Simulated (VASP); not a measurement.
**ZrS2: single point with HSE06**

System: ZrS2, a slab with vacuum.

```
CELL_PARAMETERS angstrom
3.57777 0.00000 0.00000
-1.78888 3.09844 0.00000
0.00000 0.00000 30.93155
ATOMIC_POSITIONS crystal
Zr 0.33333 0.66667 0.29097
S 0.66667 0.33333 0.34150
S 0.66667 0.33333 0.24043
```

| Quantity | Value |
| --- | --- |
| Program | VASP 6.6.1 |
| Task | single point |
| Functional | HSE06 |
| Potentials or basis | VASP PAW PBE potentials, release 64 (Zr_sv, S) |
| Cutoff | 400 eV |
| k mesh | 6 × 6 × 1 |
| Occupations | gaussian, width 0.01 eV |
| Spin | no spin polarisation |

```
Largest force          : 0.169 eV/Å
Band gap on the k mesh : 1.90 eV (least direct gap 2.14 eV)
```

Forces in eV/Å, atoms in the order of the input:
```
Zr   0.000  0.000  0.000
S    0.000  0.000 -0.169
S    0.000  0.000  0.169
```

Levels at points of the mesh, in eV from the valence-band top:
| k point | band 8 | band 9 | band 10 | band 11 | band 12 | band 13 | band 14 | band 15 | band 16 | band 17 |
| --- | --- | --- | --- | --- | --- | --- | --- | --- | --- | --- |
| (0.00, 0.00, 0.00) | -1.64 | -1.64 | -0.60 | -0.60 | -0.23 | 3.58 | 4.74 | 4.74 | 5.04 | 5.04 |
| (0.50, 0.00, 0.00) | -3.05 | -2.70 | -2.00 | -0.67 | -0.33 | 1.90 | 5.20 | 5.62 | 5.98 | 6.80 |

It took 63 min on 1 thread of Intel Xeon 8259CL, with other jobs on the host, peak memory 0.48 GiB.

Caveat: the PAW data sets were made with another functional, which shifts forces and pressure a little.
